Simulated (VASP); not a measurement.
# Al36SnCl4 in VASP: further runs, part 2 of 2

VASP 6.6.1. The steps go on from the part before.

**3. Single point, PBE+D3(BJ)**

Contents of INCAR:

```
PREC = Accurate
ENCUT = 520
EDIFF = 1E-6
ISMEAR = 0
SIGMA = 0.1
LREAL = Auto
LASPH = T
NELM = 80
ALGO = Normal
ISIF = 2
LWAVE = F
LCHARG = F
LDIPOL = T
IDIPOL = 3
DIPOL = 0.5 0.5 0.443
GGA = PE
IVDW = 12
NBANDS = 101
LUSENCCL = F
```

Contents of KPOINTS:

```
regular mesh
0
Gamma
  3 3 1
```

Contents of POSCAR:

```
Al36SnCl4
1.0
    8.4486369609      0.0000000000      0.0000000000
    0.0000000000      8.4486369609      0.0000000000
    0.0000000000      0.0000000000     26.6298884869
Al Sn Cl
36 1 4
Direct
    0.1666666667      0.1666666667      0.3004143259
    0.1666666667      0.5000000000      0.3004143259
    0.1666666667      0.8333333333      0.3004143259
    0.5000000000      0.1666666667      0.3004143259
    0.5000000000      0.5000000000      0.3004143259
    0.5000000000      0.8333333333      0.3004143259
    0.8333333333      0.1666666667      0.3004143259
    0.8333333333      0.5000000000      0.3004143259
    0.8333333333      0.8333333333      0.3004143259
    0.3333333333      0.3333333333      0.3751935662
    0.3333333333      0.6666666667      0.3751935662
    0.3333333333      0.0000000000      0.3751935662
    0.6666666667      0.3333333333      0.3751935662
    0.6666666667      0.6666666667      0.3751935662
    0.6666666667      0.0000000000      0.3751935662
    0.0000000000      0.3333333333      0.3751935662
    0.0000000000      0.6666666667      0.3751935662
    0.0000000000      0.0000000000      0.3751935662
    0.5074069364      0.5036284787      0.4547519801
    0.5057162738      0.8393710753      0.4565045922
    0.5026638777      0.1721349849      0.4556866825
    0.8429616518      0.5019754505      0.4586944974
    0.8337058002      0.8349850221      0.4527894682
    0.8344300927      0.1671398036      0.4603906881
    0.1725276283      0.5009746199      0.4580283411
    0.1712422682      0.8347012939      0.4527625683
    0.1644829185      0.1686317421      0.4574800265
    0.6821432277      0.6836024247      0.5316186799
    0.6551680835      0.0140628605      0.5404300421
    0.6709404705      0.3480995562      0.5324515479
    0.0147918002      0.6720027825      0.5338221384
   -0.0109076782     -0.0191045515      0.5337902112
    0.0066033587      0.3232114710      0.5413464708
    0.3458346783      0.6718411188      0.5316652681
    0.3247577809     -0.0023868178      0.5297705908
    0.3443994056      0.3345099749      0.5318988252
   -0.4069007246     -0.2752959025      0.6361813980
   -0.4240265668      0.0426886332      0.6249046171
   -0.1588654773     -0.2304818358      0.6802619327
    0.0071170047      0.1274472583      0.6072042594
    0.0244851003     -0.4884660854      0.6057746408
```

Potentials or basis: VASP PAW PBE potentials, release 64 (Al, Sn_d, Cl).

Command:

```
$ cat potpaw_PBE.64/Al/POTCAR potpaw_PBE.64/Sn_d/POTCAR potpaw_PBE.64/Cl/POTCAR > POTCAR
$ mpirun -np 1 vasp_std > vasp.out
```

OUTCAR:

```text
PREC = Accurate
   ENCUT = 520
   EDIFF = 1E-6
   ISMEAR = 0
   LREAL = Auto
   LASPH = T
   NELM = 80
   ISIF = 2
   GGA = PE
   IVDW = 12
 IVDW          = 12

 ion  position               nearest neighbor table
   1  0.167  0.167  0.300-   2 2.82   4 2.82  10 2.82   7 2.82   3 2.82  12 2.82  16 2.82  18 2.82

   2  0.167  0.500  0.300-   1 2.82   3 2.82   5 2.82   8 2.82  10 2.82  11 2.82  16 2.82  17 2.82

   3  0.167  0.833  0.300-   2 2.82   6 2.82  11 2.82   9 2.82   1 2.82  12 2.82  17 2.82  18 2.82
[... 55 lines left out ...]
  31  0.015  0.672  0.534-  41 2.35  32 2.62  34 2.80  28 2.81  25 2.82  22 2.86  26 2.88  33 2.95
                            23 2.98
  32  0.989  0.981  0.534-  40 2.32  31 2.62  23 2.81  24 2.83  29 2.84  35 2.84  33 2.90  26 2.92
                            27 2.97
  33  0.007  0.323  0.541-  41 2.34  40 2.41  30 2.85  36 2.87  32 2.90  27 2.91  24 2.92  31 2.95
                            22 3.01  25 3.02
  34  0.346  0.672  0.532-  35 2.76  31 2.80  20 2.80  25 2.84  19 2.84  28 2.84  36 2.85  26 2.91
                            37 3.51
  35  0.325  0.998  0.530-  34 2.76  27 2.76  26 2.79  29 2.81  20 2.82  32 2.84  36 2.85  21 2.89

  36  0.344  0.335  0.532-  30 2.76  21 2.79  25 2.82  34 2.85  35 2.85  19 2.86  27 2.86  33 2.87

  37  0.593  0.725  0.636-  39 2.43  38 2.71  28 2.91  34 3.51
  38  0.576  0.043  0.625-  29 2.36  37 2.71
  39  0.841  0.770  0.680-  37 2.43
  40  0.007  0.127  0.607-  32 2.32  33 2.41
  41  0.024  0.512  0.606-  33 2.34  31 2.35

  LATTYP: Found a simple tetragonal cell.
 ALAT       =     8.4486369609
 C/A-ratio  =     3.1519745268

  Lattice vectors:

 A1 = (   8.4486369609,   0.0000000000,   0.0000000000)
 A2 = (   0.0000000000,   8.4486369609,   0.0000000000)
 A3 = (   0.0000000000,   0.0000000000,  26.6298884869)

Analysis of symmetry for initial positions (statically):
=====================================================================
 Subroutine PRICEL returns:
 Original cell was already a primitive cell.

 Routine SETGRP: Setting up the symmetry group for a
 simple tetragonal supercell.

 Subroutine GETGRP returns: Found  1 space group operations
 (whereof  1 operations were pure point group operations)
 out of a pool of 16 trial point group operations.

The static configuration has the point symmetry C_1 .

Analysis of symmetry for dynamics (positions and initial velocities):
=====================================================================
 Subroutine PRICEL returns:
 Original cell was already a primitive cell.

 Routine SETGRP: Setting up the symmetry group for a
 simple tetragonal supercell.

 Subroutine GETGRP returns: Found  1 space group operations
 (whereof  1 operations were pure point group operations)
 out of a pool of 16 trial point group operations.

The dynamic configuration has the point symmetry C_1 .

 Subroutine INISYM returns: Found  1 space group operations
 (whereof  1 operations are pure point group operations),
 and found     1 'primitive' translations

----------------------------------------------------------------------------------------

                                     Primitive cell

  volume of cell :    1900.8272

  direct lattice vectors                    reciprocal lattice vectors
[... 130 lines left out ...]
   dimension x,y,z NGX =    64 NGY =   64 NGZ =  200
   dimension x,y,z NGXF=   128 NGYF=  128 NGZF=  400
   ions per type =              36   1   4
   NGX,Y,Z   is equivalent  to a cutoff of  12.59, 12.59, 12.49 a.u.
   NGXF,Y,Z  is equivalent  to a cutoff of  25.19, 25.19, 24.97 a.u.
 SYSTEM =  unknown system
   PREC   = accura    normal or accurate (medium, high low for compatibility)
   ISTART =      0    job   : 0-new  1-cont  2-samecut
   ICHARG =      2    charge: 1-file 2-atom 10-const
   ISPIN  =      1    spin polarized calculation?
   LNONCOLLINEAR =      F non collinear calculations
   LSORBIT =      F    spin-orbit coupling
   LASPH  =      T    aspherical Exc in radial PAW
   ENCUT  =  520.0 eV  38.22 Ry    6.18 a.u.  15.71 15.71 49.51*2*pi/ulx,y,z
   NELM   =     80;   NELMIN=  2; NELMDL= -5     # of ELM steps
   EDIFF  = 0.1E-05   stopping-criterion for ELM
   LREAL  =      T    real-space projection
   EDIFFG = 0.1E-04   stopping-criterion for IOM
   NSW    =      0    number of steps for IOM
   IBRION =     -1    ionic relax: 0-MD 1-quasi-New 2-CG
   NFREE  =      0    steps in history (QN), initial steepest desc. (CG)
   ISIF   =      2    stress and relaxation
   ISYM   =      2    0-nonsym 1-usesym 2-fastsym
   POTIM  = 0.5000    time-step for ionic-motion
   TEBEG  =    0.0;   TEEND  =   0.0 temperature during run
   PSTRESS=    0.0 pullay stress
   NELECT =     150.0000    total number of electrons
   NUPDOWN=      -1.0000    fix difference up-down
   EMIN   =  10.00;   EMAX   =-10.00  energy-range for DOS
   EFERMI =   0.00;   METHOD = LEGACY
   ISMEAR =     0;   SIGMA  =   0.10  broadening in eV -4-tet -1-fermi 0-gaus
   EFERMI_NEDOS =   21; number of points for ismear=-14 and -15
   IALGO  =     38    algorithm
   IMIX   =      4    mixing-type and parameters
     AMIX     =   0.40;   BMIX     =  1.00
     AMIX_MAG =   1.60;   BMIX_MAG =  1.00
  volume/ion in A,a.u.               =      46.36       312.86
  Fermi-wavevector in a.u.,A,eV,Ry     =   0.702195  1.326956  6.708730  0.493078
  Thomas-Fermi vector in A             =   1.786828
   LORBIT       =      0    0 simple, 1 ext, 2 COOP (PROOUT), +10 PAW based schemes
   GGA     = PE    functional components
   LHFCALC =     F    Hartree Fock is set to
   AEXX    =    0.0000 exact exchange contribution
   IVDW    =    12    specifies the selected vdW correction
   LEPSILON=     F    determine dielectric tensor
   LRPA    =     F    only Hartree local field effects (RPA)
 non-spin polarized calculation
 Gauss-broadening in eV      SIGMA  =   0.10
  energy-cutoff  :      520.00
  volume of cell :     1900.83
 maximum number of plane-waves:     51243
   NGX = 31   NGY = 31   NGZ = 99

 dipolmoment           0.000000      0.000000     -0.536291 electrons x Angstroem

 number of electron     149.9999997 magnetization

 dipolmoment           0.000000      0.000000      0.287098 electrons x Angstroem

 Free energy of the ion-electron system (eV)
  ---------------------------------------------------
  ext. energy  EPLUGINS =         0.00000000
  ---------------------------------------------------
  free energy    TOTEN  =      -144.21793370 eV

  energy without entropy =     -144.12129491  energy(sigma->0) =     -144.16961430

 E-fermi :  -0.0334     XC(G=0):  -4.4876

 val. band max:       -0.0407966355   @ k =   0.0000   0.3333   0.0000
 cond. band min:      -0.0209315359   @ k =  -0.3333   0.3333   0.0000
 fundamental gap:      0.0198650996
 Fermi energy:        -0.0333694648

 k-point     1 :       0.0000    0.0000    0.0000
  band No.  band energies     occupation
      1     -21.8543      2.00000
      2     -21.8025      2.00000
      3     -21.7761      2.00000
      4     -21.7350      2.00000
      5     -21.6859      2.00000
      6     -16.7094      2.00000
[... 439 lines left out ...]
     86       1.2476      0.00000
     87       1.2720      0.00000
 [bands above 87 left out]

------------------------ aborting loop because EDIFF is reached ----------------------------------------

 vacuum level on the upper side and lower side of the slab       (xc-potential included)         0.230        -0.489

 Edisp (eV)  -10.00016

 E8    (eV) :    -4.5681

  FORCE on cell =-STRESS in cart. coord.  units (eV):
  Direction    XX          YY          ZZ          XY          YZ          ZX
  --------------------------------------------------------------------------------------
  -------------------------------------------------------------------------------------
  Total     -21.15330   -20.95765     6.11181     0.08504    -0.02578    -0.05524
  in kB     -17.82978   -17.66487     5.15155     0.07168    -0.02173    -0.04656
  external pressure =      -10.11 kB  Pullay stress =        0.00 kB

 VOLUME and BASIS-vectors are now :
 -----------------------------------------------------------------------------
  energy-cutoff  :      520.00
  volume of cell :     1900.83
      direct lattice vectors                 reciprocal lattice vectors
     8.448636961  0.000000000  0.000000000     0.118362288  0.000000000  0.000000000
     0.000000000  8.448636961  0.000000000     0.000000000  0.118362288  0.000000000
     0.000000000  0.000000000 26.629888487     0.000000000  0.000000000  0.037551791

 POSITION                                       TOTAL-FORCE (eV/Angst)
 -----------------------------------------------------------------------------------
      1.40811      1.40811      8.00000        -0.072592     -0.067537     -0.304246
      1.40811      4.22432      8.00000        -0.018295      0.050202     -0.316805
      1.40811      7.04053      8.00000         0.004728      0.011177     -0.427019
      4.22432      1.40811      8.00000         0.017063      0.041090     -0.382619
      4.22432      4.22432      8.00000         0.019136     -0.051396     -0.345391
      4.22432      7.04053      8.00000         0.031761     -0.001206     -0.394677
[... 33 lines left out ...]
      0.06013      1.07676     16.16978        -0.008853      0.004175      0.002338
      0.20687      4.32176     16.13171        -0.004134      0.006401     -0.021439
 -----------------------------------------------------------------------------------
    total drift:                                0.000785      0.013128     -0.024616

  FREE ENERGIE OF THE ION-ELECTRON SYSTEM (eV)
  ---------------------------------------------------
  free  energy   TOTEN  =      -154.2180935315 eV

  energy  without entropy=     -154.1214547475  energy(sigma->0) =     -154.16977414

 vacuum level on the upper side and lower side of the slab         4.874         4.142
```

Run time: 5.3 min. Hardware: 1 × NVIDIA H100 80GB with 1 thread of AMD EPYC 7R13 (Zen 3), shared host; peak memory 2.3 GiB.

Results:

* Free energy: -154.2181 eV
* Largest force: 0.586 eV/Å
* Band gap on the k mesh: zero (bands 75 and 76 overlap by 0.29 eV)
* Dispersion energy per atom: -0.244 eV

Forces on the atoms (eV/Å):
```
Al  -0.073 -0.068 -0.304
Al  -0.018  0.050 -0.317
Al   0.005  0.011 -0.427
Al   0.017  0.041 -0.383
Al   0.019 -0.051 -0.345
Al   0.032 -0.001 -0.395
Al   0.039 -0.043 -0.317
Al  -0.018  0.077 -0.311
Al  -0.050 -0.031 -0.394
Al   0.099 -0.013  0.348
Al   0.012 -0.031  0.331
Al   0.025  0.059  0.310
Al  -0.080 -0.007  0.328
Al  -0.008 -0.045  0.324
Al  -0.029  0.038  0.366
Al  -0.011 -0.038  0.585
Al   0.003 -0.078  0.307
Al   0.070  0.145  0.291
Al  -0.003 -0.008  0.003
Al  -0.001  0.003  0.001
Al  -0.001  0.000  0.006
Al  -0.003 -0.008  0.002
Al  -0.003 -0.003 -0.002
Al   0.000  0.001  0.006
Al   0.000 -0.003  0.000
Al   0.000 -0.004 -0.001
Al  -0.002 -0.002  0.000
Al   0.007 -0.001 -0.016
Al   0.007  0.000  0.025
Al   0.000  0.010 -0.005
Al   0.008 -0.014  0.015
Al  -0.012  0.007  0.005
Al   0.003  0.001  0.009
Al  -0.011 -0.003 -0.002
Al  -0.006 -0.006 -0.011
Al  -0.001  0.001 -0.002
Sn  -0.008  0.020  0.017
Cl   0.012 -0.014 -0.029
Cl  -0.009 -0.003  0.002
Cl  -0.009  0.004  0.002
Cl  -0.004  0.006 -0.021
```

Caveat: spin-orbit coupling is left out, which moves the levels of the heavy elements.
